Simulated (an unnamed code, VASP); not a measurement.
# One calculation of Sr, two programs

Contents of POSCAR:

```
Sr
1.0
    4.4824002295      0.0000000000      0.0000000000
   -2.2412001148      3.8818724687      0.0000000000
    0.0000000000      0.0000000000      6.7680000000
Sr
2
Direct
    0.3333333333      0.6666666667      0.2500000000
    0.6666666667      0.3333333333      0.7500000000
```

The input INCAR.step1:

```
SYSTEM = Sr
  PREC = Accurate
  ENCUT = 520
  ISMEAR = 0
  SIGMA = 0.15
  LREAL = .False.
  LASPH = .True.
  NELM = 60
  NBANDS = 17
  GGA = PE
  ALGO = Normal
  EDIFF = 1E-4
  LWAVE = .True.
  LCHARG = .False.
```

The input INCAR.step2:

```
SYSTEM = Sr
  PREC = Accurate
  ENCUT = 520
  EDIFF = 1E-7
  ISMEAR = 0
  SIGMA = 0.15
  LREAL = .False.
  LASPH = .True.
  NELM = 60
  ALGO = Normal
  ISIF = 2
  LWAVE = .False.
  LCHARG = .False.
  METAGGA = R2SCAN
  LMIXTAU = .True.
  NBANDS = 17
  ISTART = 1
```

KPOINTS

```
Automatic mesh
0
Gamma
  12 12 8
  0 0 0
```

Input for the unnamed code:

```yaml
crystal:
  lattice:
    - [4.4824002295, 0.0, 0.0]
    - [-2.2412001148, 3.8818724687, 0.0]
    - [0.0, 0.0, 6.768]
  atoms:
    - { symbol: Sr, position: [0.3333333333, 0.6666666667, 0.25] }
    - { symbol: Sr, position: [0.6666666667, 0.3333333333, 0.75] }
basis:
  ecutwfc: 500
kpoints:
  mp_grid: { grid: [12, 12, 8] }
hamiltonian:
  xc: r2scan
scf:
  occupations: { method: gaussian, width: 0.15 }
output:
  forces: true
  stress: true
  eigenvalues: true
  write_density: true
  write_potential: true
  elf: true
  volumetric_format: npy
```

Change from the starting cell: strain +0.040 along x and y, -0.040 along z, atoms carried along.

Alike in both runs: task single point; functional r2SCAN; k mesh 12 × 12 × 8; occupations gaussian, width 0.15 eV; no spin polarisation.

|  | VASP | unnamed code |
| --- | --- | --- |
| version | VASP 6.6.1 | unnamed code |
| potentials or method | VASP PAW PBE potentials, release 64 (Sr_sv) | scalar-relativistic, plane waves, PAW |
| plane-wave cutoff (eV) | 520 | 500 |
| valence electrons in the cell | 20 | 20 |

The unnamed code gave:

- gap on the k mesh at the Fermi level (eV): none
- pressure (GPa): -0.3
- traceless stress, the component that is largest in VASP (GPa): 1.00

Estimate VASP's values.

gap on the k mesh at the Fermi level (eV): none; pressure (GPa): -0.3; traceless stress, the component that is largest in VASP (GPa): 1.01.

VASP's potentials were made for PBE, not for r2SCAN. A gap of «none» marks a metal or a gap that the smearing closes. With one functional, cell and mesh, what is left measures potentials, basis and numerics.

Time and hardware:

- unnamed code: 30 s of wall time on 1 thread of an Arm Neoverse V2, started by `dft run input.yaml --threads 1 --pin off --max-ram 2560MiB --backend cpu --events-out ev --progress --plain --runs-dir out`.

Each run was timed once on a shared host, so it is rough. A time includes anything else that the run computed. The unnamed code was a development build. These times show the scale of the cost.
